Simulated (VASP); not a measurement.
Input of a VASP 6.6.1 run:

File INCAR:

```
PREC = Accurate ; ENCUT = 500
EDIFF = 1E-6 ; ISMEAR = 0
SIGMA = 0.1 ; LREAL = F
LASPH = T ; NELM = 120
ALGO = Normal ; ISIF = 2
LWAVE = F ; LCHARG = F
GGA = PE ; NBANDS = 30
GGA_COMPAT = F
```

The input KPOINTS:

```
Automatic mesh
0
Gamma
  4 4 2
```

POSCAR

```
Sn2TeAs2
1.0
    2.9380028987     -2.9070995314      0.0000000000
    2.9380028987      2.9070995314      0.0000000000
   -0.6538951029      0.0000000000      7.9646854265
Sn Te As
2 1 2
Direct
    0.7345610330      0.7345610330      0.8220970004
    0.2654389670      0.2654389670      0.1779029996
    0.0000000000      0.0000000000      0.5000000000
    0.2561445092      0.2561445092      0.8198565041
    0.7438554908      0.7438554908      0.1801434959
```

Potentials or basis: VASP PAW PBE potentials, release 64 (Sn_d, Te, As).

The run is started by

```console
$ cat potpaw_PBE.64/Sn_d/POTCAR potpaw_PBE.64/Te/POTCAR potpaw_PBE.64/As/POTCAR > POTCAR
$ mpirun -np 1 vasp_std > vasp.out
```

(1) Predict the band gap on the k mesh.

(2) Estimate the largest force.

(3) Predict the pressure.

Results:

(1) zero (bands 22 and 23 overlap by 1.86 eV).

(2) 0.072 eV/Å.

(3) 0.4 GPa.

Caveat: the k points lie up to 0.39 Å⁻¹ apart, too coarse for converged energies and pressures of a metal; spin-orbit coupling is left out, which moves the levels of the heavy elements.

Run time: the PBE single point behind this (5 atoms in its input) took 79 s (wall time) on one MPI rank of Intel Xeon 8481C. The host was shared with other jobs.
